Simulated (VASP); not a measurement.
Ga4Bi3P, 8 atoms in the cell. Symmetry: Pmm2, No. 25, orthorhombic system. The conventional cell has a = 4.460 Å, b = 8.993 Å, c = 6.321 Å, α = 90.00°, β = 90.00°, γ = 90.00°. P (site symmetry mm2) has 4 Ga at 2.47 to 2.58 Å within 3.3 Å. Ga (site symmetry mm2) has 2 P at 2.58 Å and 2 Bi at 2.82 Å within 3.4 Å. Within 3.3 Å of Ga (site symmetry m) lie 1 P at 2.47 Å and 3 Bi at 2.81 to 2.89 Å. Ga (site symmetry mm2) has 4 Bi at 2.79 to 2.81 Å within 3.7 Å. Bi (site symmetry m) has 4 Ga at 2.79 to 2.82 Å within 3.7 Å. Bi (site symmetry mm2) has 4 Ga at 2.81 to 2.89 Å within 3.7 Å. 

| Quantity | Value |
| --- | --- |
| Program | VASP 6.6.1 |
| Task | single point |
| Functional | PBE |
| Potentials or basis | VASP PAW PBE potentials, release 64 (P, Ga_d, Bi_d) |
| Cutoff | 520 eV |
| k mesh | 6 × 4 × 4 |
| Occupations | fermi-dirac, width 0.02 eV |
| Spin | no spin polarisation |
| Dipole correction | no |
| Further INCAR settings | ALGO = Normal; EDIFF = 1e-06; NBANDS = 61 |

Potentials or basis: VASP PAW PBE potentials, release 64 (P, Ga_d, Bi_d).

Run with:

```sh
$ cat potpaw_PBE.64/P/POTCAR potpaw_PBE.64/Ga_d/POTCAR potpaw_PBE.64/Bi_d/POTCAR > POTCAR
$ mpirun -np 1 vasp_std > vasp.out
```

Hardware: 1 thread of Intel(R) Xeon(R) Processor (Emerald Rapids), with other jobs on the host.

**Question.** How long does it take, and how much memory?

**Answer.** It took 11 min on 1 thread of Intel(R) Xeon(R) Processor (Emerald Rapids), on a shared host, peak memory 0.63 GiB. Counts: scf iterations 15, k points 36.
